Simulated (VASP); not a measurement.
# ZnPtC6N6 (Fm-3m) in VASP: further runs, part 2 of 2

VASP 6.6.1.

### 5 Relaxation of cell and atoms, PBE

The input, INCAR:

```
SYSTEM = ZnPtC6N6
PREC = Accurate ; ENCUT = 600
EDIFF = 1E-7 ; ISMEAR = 0
SIGMA = 0.1 ; LREAL = .False.
LASPH = .True. ; NELM = 60
ALGO = Normal ; ISIF = 3
LWAVE = .False. ; LCHARG = .False.
GGA = PE ; IBRION = 2
NSW = 90 ; EDIFFG = -0.04
```

The input, KPOINTS:

```
regular mesh
0
Gamma
  4 4 4
  0 0 0
```

The input, POSCAR:

```
ZnPtC6N6
1.0
    0.0000000000      5.0945000000      5.0945000000
    5.0945000000      0.0000000000      5.0945000000
    5.0945000000      5.0945000000      0.0000000000
Zn Pt C N
1 1 6 6
Direct
    0.0000000000      0.0000000000      0.0000000000
    0.5000000000      0.5000000000      0.5000000000
    0.8118559200      0.1881440800      0.1881440800
    0.1881440800      0.8118559200      0.1881440800
    0.1881440800      0.1881440800      0.8118559200
    0.1881440800      0.8118559200      0.8118559200
    0.8118559200      0.1881440800      0.8118559200
    0.8118559200      0.8118559200      0.1881440800
    0.6970262000      0.3029738000      0.3029738000
    0.3029738000      0.6970262000      0.3029738000
    0.3029738000      0.3029738000      0.6970262000
    0.3029738000      0.6970262000      0.6970262000
    0.6970262000      0.3029738000      0.6970262000
    0.6970262000      0.6970262000      0.3029738000
```

Launch:

```console
$ cat potpaw_PBE.64/Zn/POTCAR potpaw_PBE.64/Pt/POTCAR potpaw_PBE.64/C/POTCAR potpaw_PBE.64/N/POTCAR > POTCAR
$ mpirun -np 1 vasp_std > vasp.out
```

Wall time 29 min (1 thread of Intel Xeon 6975P-C (Granite Rapids), shared host); peak memory 0.63 GiB.

Results (log left out):

| Quantity | Value |
| --- | --- |
| Free energy | -103.8952 eV |
| Relaxed volume | 22.15 Å³/atom |
| Relaxed cell | a = 7.597 Å, b = 7.597 Å, c = 7.597 Å, α = 60.00°, β = 60.00°, γ = 60.00° |
| Space group after relaxing (to 0.1 Å) | Fm-3m (No. 225) |
| Energy gained by relaxing | 190.7 meV/atom |
| Ionic steps | 26 |
| Pressure after relaxing | 0.1 GPa |
| Largest force after relaxing | 0.004 eV/Å |
| Band gap on the k mesh | 2.78 eV (least direct gap 2.91 eV) |

Forces on the atoms (eV/Å):
```
Zn   0.000  0.000  0.000
Pt   0.000  0.000  0.000
C   -0.004  0.000  0.000
C    0.000 -0.004  0.000
C    0.000  0.000 -0.004
C    0.004  0.000  0.000
C    0.000  0.004  0.000
C    0.000  0.000  0.004
N    0.003  0.000  0.000
N    0.000  0.003  0.000
N    0.000  0.000  0.003
N   -0.003  0.000  0.000
N    0.000 -0.003  0.000
N    0.000  0.000 -0.003
```

The path:
```
step  energy change (eV)  largest force (eV/Å)  pressure (GPa)  volume (Å³)
   1              0.0000                3.2911            8.68       264.44
   2              1.0628               14.8333           12.46       305.59
   3             -1.0602                5.8047            8.92       280.81
   4             -1.9548                3.1737            3.42       294.03
   5             -2.3590                1.3117           -2.40       312.59
   6             -2.3588                1.2309           -2.22       311.93
   7             -2.4171                0.8343           -1.98       313.13
   8             -2.5153                1.3303           -1.17       316.75
   9             -2.5228                1.6475           -0.85       318.05
  10             -2.5663                1.1883           -1.15       318.85
  11             -2.6157                0.2828           -1.85       321.03
  12             -2.6267                0.1149           -1.53       320.33
  13             -2.6405                0.3954           -0.56       318.25
  14             -2.6467                0.1057           -0.62       317.25
  15             -2.6469                0.1721           -0.64       317.02
  16             -2.6497                0.1172           -0.43       316.23
  17             -2.6526                0.2943            0.02       314.47
  18             -2.6550                0.1579           -0.02       313.84
  19             -2.6561                0.3237           -0.06       313.03
  20             -2.6579                0.2917            0.01       312.54
  21             -2.6618                0.1949            0.25       311.08
  22             -2.6619                0.1827            0.74       308.18
  23             -2.6631                0.1259            0.51       309.57
  24             -2.6652                0.1239            0.39       309.67
  25             -2.6680                0.2140            0.03       309.95
  26             -2.6692                0.0045            0.12       310.06
```

Final structure:
```
Zn Pt C N
1.0
     0.00000    5.37200    5.37200
     5.37200    0.00000    5.37200
     5.37200    5.37200    0.00000
Zn Pt C N
1 1 6 6
Direct
  0.00000 0.00000 0.00000
  0.50000 0.50000 0.50000
  0.79356 0.20644 0.20644
  0.20644 0.79356 0.20644
  0.20644 0.20644 0.79356
  0.20644 0.79356 0.79356
  0.79356 0.20644 0.79356
  0.79356 0.79356 0.20644
  0.68465 0.31535 0.31535
  0.31535 0.68465 0.31535
  0.31535 0.31535 0.68465
  0.31535 0.68465 0.68465
  0.68465 0.31535 0.68465
  0.68465 0.68465 0.31535
```

Levels at points of the mesh, in eV from the valence-band top:
```tsv
k point	band 36	band 37	band 38	band 39	band 40	band 41
(0.00, 0.00, 0.00)	-1.58	-0.48	-0.48	3.14	3.14	5.19
(0.50, 0.00, 0.00)	-1.29	0.00	0.00	2.92	2.92	4.64
(0.50, 0.50, 0.00)	-1.27	-0.47	-0.24	2.78	3.15	5.17
```

Caveat: the volume moved by over 15 % at a fixed basis, so the end points are rough; spin-orbit coupling is left out, which moves the levels of the heavy elements. A k mesh can miss the band edges.

### 6 Overview

| task | cell | cutoff (eV) | smearing | gap on the mesh (eV) | pressure (GPa) | largest force (eV/Å) |
| --- | --- | --- | --- | --- | --- | --- |
| single point | a = 7.205 Å, angles 60.0°, 14 atoms, atomic positions A | 520 | gaussian 0.1 eV | 1.49 | 8.8 | 3.27 |
| single point | a = 7.600 Å, angles 60.0°, 14 atoms, atomic positions B | 520 | gaussian 0.1 eV | 2.75 | 0.4 | 0.41 |
| single point | a = 7.602 Å, angles 60.0°, 14 atoms, atomic positions B | 520 | gaussian 0.02 eV | 2.76 | 0.4 | 0.39 |
| relaxation of cell and atoms | relaxed from a = 7.205 Å, angles 60.0°, 14 atoms, atomic positions A | 600 | gaussian 0.1 eV | 2.78 | 0.1 | - |

Alike in all rows: level PBE; potentials or basis VASP PAW PBE potentials, release 64 (Zn, Pt, C, N); no spin polarisation; k mesh 4 × 4 × 4.

Caveats: spin-orbit coupling is left out, which moves the levels of the heavy elements; the cell stands under pressure (at least some runs); forces of over 1 eV/Å act on the atoms, so gaps and moduli don't describe the material at rest (at least some runs); the volume moved by over 15 % at a fixed basis, so the end points are rough (at least some runs).

Total energies depend on the potentials used, so only differences within one code and one set of settings carry meaning.
